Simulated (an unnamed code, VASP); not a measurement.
Given: the input of a run of the unnamed code on HfC.

File input.yaml:

```yaml
crystal:
  lattice:
    - [2.43942588, 0.0, 0.0]
    - [0.0, 4.69499661, 0.0]
    - [0.0, 0.0, 2.56227473]
  atoms:
    - { symbol: Hf, position: [0.0, 0.0, 0.0] }
    - { symbol: C, position: [0.0, 0.5, 0.75] }
kpoints:
  mp_grid: { grid: [11, 6, 10] }
scf:
  occupations: { method: fermi_dirac, width: 0.05 }
hamiltonian:
  xc: pbe
  pseudopotentials: { kind: all_electron, datasets: crystal }
output:
  forces: true
  stress: true
  eigenvalues: true
  efg: {}
```

Potentials or basis: all-electron PAW datasets made for the crystal.

The run is started by

```bash
$ dft run input.yaml --threads 1 --pin off --max-ram 3072MiB --backend cpu --events-out ev --progress --plain --runs-dir out
```

**Question.** Set up the same calculation for VASP 6.6.1. Potentials there: VASP PAW PBE potentials, release 64 (Hf_pv, C).

**Answer.** As run (the cutoff follows the program's own potentials):

File INCAR:

```
PREC = Accurate
ENCUT = 520
EDIFF = 1E-8
ISMEAR = -1
SIGMA = 0.05
LREAL = F
LASPH = T
NELM = 120
ALGO = Normal
ISIF = 2
LWAVE = F
LCHARG = F
GGA = PE
LEFG = T
NBANDS = 14
GGA_COMPAT = F
```

File KPOINTS:

```
regular mesh
0
Gamma
  11 6 10
```

Contents of POSCAR:

```
HfC
1.0
    2.4394258800      0.0000000000      0.0000000000
    0.0000000000      4.6949966100      0.0000000000
    0.0000000000      0.0000000000      2.5622747300
Hf C
1 1
Direct
    0.0000000000      0.0000000000      0.0000000000
    0.0000000000      0.5000000000      0.7500000000
```

Potentials or basis: VASP PAW PBE potentials, release 64 (Hf_pv, C).

Command:

```bash
$ cat potpaw_PBE.64/Hf_pv/POTCAR potpaw_PBE.64/C/POTCAR > POTCAR
$ mpirun -np 1 vasp_std > vasp.out
```

Both were run:

|  | VASP | unnamed code | unnamed code less VASP |
| --- | --- | --- | --- |
| gap on the k mesh at the Fermi level (eV) | none | none | - |
| pressure (GPa) | 10.7 | 11.4 | +0.70 |
| traceless stress, the component that is largest in VASP (GPa) | -61.23 | -61.75 | -0.530 |
| rms of the force components (eV/Å) | 0.075 | 0.065 | -0.0104 |
| size of Vzz on the site where it differs most (V/Å²) | 62.2 | 58.4 | -3.81 |

Atom by atom the forces differ by 0.010 eV/Å (rms over components). A gap of «none» marks a metal or a gap that the smearing closes. The unnamed code ran all-electron here, and VASP with PAW potentials.

Neither program's run includes spin-orbit coupling.

How long it took:

|  | unnamed code | VASP |
| --- | --- | --- |
| wall time | 108 s | not given |
| run on | 1 thread | 1 core |
| processor | Intel Xeon at 2.5 GHz (Skylake/Cascade Lake) | Intel Xeon 8259CL |
| launch command | `dft run input.yaml --threads 1 --pin off --max-ram 3072MiB --backend cpu --events-out ev --progress --plain --runs-dir out` | `mpirun -np 1 vasp_std > vasp.out` |

Each time is that of a single run on a shared host, so it is rough. A time includes anything else that the run computed. The unnamed code was a development build.
